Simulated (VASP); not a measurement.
# Y (P6_3/mmc) in VASP: a series of runs, part 2 of 2

VASP 6.6.1.

**3. Single point, LDA**

INCAR

```
PREC = Accurate
ENCUT = 520
EDIFF = 1E-6
ISMEAR = 1
SIGMA = 0.2
LREAL = False
LASPH = True
NELM = 100
ALGO = Normal
ISIF = 2
LWAVE = False
LCHARG = False
NBANDS = 18
```

KPOINTS

```
Automatic mesh
0
Gamma
  10 10 6
```

POSCAR

```
Y
1.0
    3.5392700426      0.0000000000      0.0000000000
   -1.7696350213      3.0650977678      0.0000000000
    0.0000000000      0.0000000000      5.5248319794
Y
2
Direct
    0.3333333333      0.6666666667      0.2500000000
    0.6666666667      0.3333333333      0.7500000000
```

Potentials or basis: VASP PAW LDA potentials, release 64 (Y_sv).

The run is started by

```console
> cat potpaw_LDA.64/Y_sv/POTCAR > POTCAR
> mpirun -np 1 vasp_std > vasp.out
```

Wall time 1.7 min (1 thread of Oxide Virtual Turin-like, shared host); peak memory 0.16 GiB.

It converged, with:

```yaml
Free_energy: -13.8952 eV
Pressure: -0.2 GPa
Band_gap_on_the_k_mesh: zero (bands 11 and 12 overlap by 1.77 eV)
```

Stress tensor (GPa, compression positive):
```
-0.06  0.00  0.00
 0.00 -0.06  0.00
 0.00  0.00 -0.48
```

Levels at points of the mesh, in eV from the Fermi level:
| k point | band 9 | band 10 | band 11 | band 12 | band 13 | band 14 |
| --- | --- | --- | --- | --- | --- | --- |
| (0.00, 0.00, 0.00) | -4.82 | -2.03 | 1.30 | 1.74 | 1.74 | 2.13 |
| (0.50, 0.00, 0.00) | -1.73 | -1.40 | -0.97 | 0.08 | 1.42 | 1.55 |
| (0.00, 0.00, 0.50) | -3.26 | -3.26 | 0.98 | 0.98 | 1.65 | 1.65 |
| (0.50, 0.00, 0.50) | -1.82 | -1.82 | 0.02 | 0.02 | 1.67 | 1.67 |

**4. Single point, LDA**

INCAR

```
PREC = Accurate
ENCUT = 520
EDIFF = 1E-6
ISMEAR = 1
SIGMA = 0.3
LREAL = F
LASPH = T
NELM = 60
ALGO = Normal
ISIF = 2
LWAVE = F
LCHARG = F
NBANDS = 18
```

KPOINTS

```
regular mesh
0
Gamma
  10 10 6
```

POSCAR is that of step 3.

The run is started by

```console
> cat potpaw_LDA.64/Y_sv/POTCAR > POTCAR
> mpirun -np 1 vasp_std > vasp.out
```

Wall time 91 s (1 thread of Oxide Virtual Turin-like, shared host); peak memory 0.16 GiB.

It converged, with:

```yaml
Free_energy: -13.8970 eV
Pressure: -0.2 GPa
Band_gap_on_the_k_mesh: zero (bands 11 and 12 overlap by 1.77 eV)
```

Stress tensor (GPa, compression positive):
```
-0.14  0.00  0.00
 0.00 -0.14  0.00
 0.00  0.00 -0.31
```

Levels at points of the mesh, in eV from the Fermi level:
| k point | band 9 | band 10 | band 11 | band 12 | band 13 | band 14 |
| --- | --- | --- | --- | --- | --- | --- |
| (0.00, 0.00, 0.00) | -4.81 | -2.02 | 1.31 | 1.76 | 1.76 | 2.14 |
| (0.50, 0.00, 0.00) | -1.72 | -1.38 | -0.96 | 0.09 | 1.44 | 1.56 |
| (0.00, 0.00, 0.50) | -3.25 | -3.25 | 0.99 | 0.99 | 1.66 | 1.66 |
| (0.50, 0.00, 0.50) | -1.81 | -1.81 | 0.03 | 0.03 | 1.68 | 1.68 |

**5. Single point, LDA**

INCAR

```
  PREC = Accurate
  ENCUT = 520
  EDIFF = 1E-6
  ISMEAR = 1
  SIGMA = 0.6
  LREAL = F
  LASPH = T
  NELM = 60
  ALGO = Normal
  ISIF = 2
  LWAVE = F
  LCHARG = F
  GGA = CA
  NBANDS = 18
```

KPOINTS is that of step 4.

POSCAR is that of step 4.

The run is started by

```console
> cat potpaw_LDA.64/Y_sv/POTCAR > POTCAR
> mpirun -np 1 vasp_std > vasp.out
```

Run time: 79 s. Hardware: 1 thread of Oxide Virtual Turin-like, shared host; peak memory 0.16 GiB.

The run converged. Its results:

```
Free energy            : -13.9228 eV
Pressure               : -0.2 GPa
Band gap on the k mesh : zero (bands 11 and 12 overlap by 1.76 eV)
```

Stress tensor (GPa, compression positive):
```
-0.25  0.00  0.00
 0.00 -0.25  0.00
 0.00  0.00  0.00
```

Levels at points of the mesh, in eV from the Fermi level:
```csv
k point,band 8,band 9,band 10,band 11,band 12,band 13,band 14,band 15
"(0.00, 0.00, 0.00)",-21.95,-4.80,-2.01,1.32,1.77,1.77,2.15,2.46
"(0.50, 0.00, 0.00)",-22.07,-1.71,-1.37,-0.95,0.10,1.44,1.57,2.25
"(0.00, 0.00, 0.50)",-22.05,-3.24,-3.24,1.00,1.00,1.67,1.67,1.67
"(0.50, 0.00, 0.50)",-22.15,-1.80,-1.80,0.04,0.04,1.69,1.69,2.92
```

Caveat: so wide a smearing shifts energies and pressures.

**6. Single point, LDA**

INCAR

```
SYSTEM = Y
PREC = Accurate
ENCUT = 520
EDIFF = 1E-7
ISMEAR = 1
SIGMA = 1.0
LREAL = .FALSE.
LASPH = .TRUE.
NELM = 60
ALGO = Normal
ISIF = 2
LWAVE = .FALSE.
LCHARG = .TRUE.
LELF = .TRUE.
LVHAR = .TRUE.
NBANDS = 18
```

KPOINTS

```
Automatic mesh
0
G
  10 10 6
  0 0 0
```

POSCAR is that of step 5.

Potentials or basis: VASP PAW LDA potentials, release 64 (Y_sv).

The run is started by

```console
> cat potpaw_LDA.64/Y_sv/POTCAR > POTCAR
> mpirun -np 1 vasp_std > vasp.out
```

OUTCAR:

```text
SYSTEM = Y
   PREC = Accurate
   ENCUT = 520
   EDIFF = 1E-7
   ISMEAR = 1
   LREAL = .FALSE.
   LASPH = .TRUE.
   NELM = 60
   ISIF = 2

 ion  position               nearest neighbor table
   1  0.333  0.667  0.250-   2 3.44   2 3.44   2 3.44   2 3.44   2 3.44   2 3.44
   2  0.667  0.333  0.750-   1 3.44   1 3.44   1 3.44   1 3.44   1 3.44   1 3.44

  LATTYP: Found a hexagonal cell.
 ALAT       =     3.5392700426
 C/A-ratio  =     1.5610088840

  Lattice vectors:

[... 193 lines left out ...]
      4     -18.8406      2.00000
      5     -18.8406      2.00000
      6     -18.7168      2.00000
[... 481 lines left out ...]
      5     -19.1017      2.00000
      6     -18.9987      2.00000
[... 10 lines left out ...]
     17       8.4620     -0.00000
     18       8.7422     -0.00000

 [... further k-points ...]
[... 5 lines left out ...]
  --------------------------------------------------------------------------------------
  -------------------------------------------------------------------------------------
  Total       -0.1142998     -0.1142998      0.0378650      0.0000000      0.0000000     -0.0000000
  in kB       -3.0554757     -3.0554757      1.0122115      0.0000000      0.0000000     -0.0000000
  external PRESSURE =      -1.6995800 kB  Pullay stress =       0.0000000 kB

 VOLUME and BASIS-vectors are now :
 -----------------------------------------------------------------------------
  energy-cutoff  :      520.00
  volume of cell :       59.93
      direct lattice vectors                 reciprocal lattice vectors
     3.539270043  0.000000000  0.000000000     0.282544137  0.163126934  0.000000000
    -1.769635021  3.065097768  0.000000000     0.000000000  0.326253867  0.000000000
     0.000000000  0.000000000  5.524831979     0.000000000  0.000000000  0.181000980

 POSITION                                       TOTAL-FORCE (eV/Angst)
 -----------------------------------------------------------------------------------
     -0.00000      2.04340      1.38121        -0.000000      0.000000      0.000000
      1.76964      1.02170      4.14362         0.000000     -0.000000      0.000000
 -----------------------------------------------------------------------------------
    total drift:                               -0.000000      0.000000     -0.000000

  FREE ENERGIE OF THE ION-ELECTRON SYSTEM (eV)
  ---------------------------------------------------
  free  energy   TOTEN  =       -13.9459962909 eV

  energy  without entropy=      -13.9214851102  energy(sigma->0) =      -13.93782590
```

stdout:

```text
POSCAR found type information on POSCAR Y
 POSCAR found :  1 types and       2 ions
 scaLAPACK will be used
 LDA part: xc-table for (Slater(with rela. corr.)+CA(PZ))
 , standard interpolation
 POSCAR, INCAR and KPOINTS ok, starting setup
 FFT: planning ... GRIDC
 FFT: planning ... GRID_SOFT
 FFT: planning ... GRID
 WAVECAR not read
 entering main loop
```

Wall time 94 s (1 thread of Oxide Virtual Turin-like, shared host); peak memory 0.16 GiB.

Results:

| Quantity | Value |
| --- | --- |
| Free energy | -13.9460 eV |
| Pressure | -0.2 GPa |
| Band gap on the k mesh | zero (bands 11 and 12 overlap by 1.76 eV) |

Stress tensor (GPa, compression positive):
```
-0.31  0.00  0.00
 0.00 -0.31  0.00
 0.00  0.00  0.10
```

Levels at points of the mesh, in eV from the Fermi level:
```tsv
k point	band 8	band 9	band 10	band 11	band 12	band 13	band 14	band 15
(0.00, 0.00, 0.00)	-21.99	-4.83	-2.03	1.29	1.75	1.75	2.12	2.43
(0.50, 0.00, 0.00)	-22.09	-1.73	-1.39	-0.98	0.08	1.41	1.54	2.23
(0.00, 0.00, 0.50)	-22.08	-3.26	-3.26	0.97	0.97	1.65	1.65	1.65
(0.50, 0.00, 0.50)	-22.19	-1.82	-1.82	0.02	0.02	1.67	1.67	2.89
```

Caveat: so wide a smearing shifts energies and pressures.

**7. Overview**

```csv
smearing,gap on the mesh (eV),pressure (GPa)
methfessel-paxton 0.1 eV,none,-0.2
methfessel-paxton 0.2 eV,none,-0.2
methfessel-paxton 0.3 eV,none,-0.2
methfessel-paxton 0.6 eV,none,-0.2
methfessel-paxton 1 eV,none,-0.2
```

Alike in all rows: task single point; level LDA; potentials or basis VASP PAW LDA potentials, release 64 (Y_sv); no spin polarisation; cell as given; k mesh 10 × 10 × 6; cutoff (eV) 520.

Caveats: so wide a smearing shifts energies and pressures (at least some runs).

Total energies depend on the potentials used, so only differences within one code and one set of settings carry meaning.
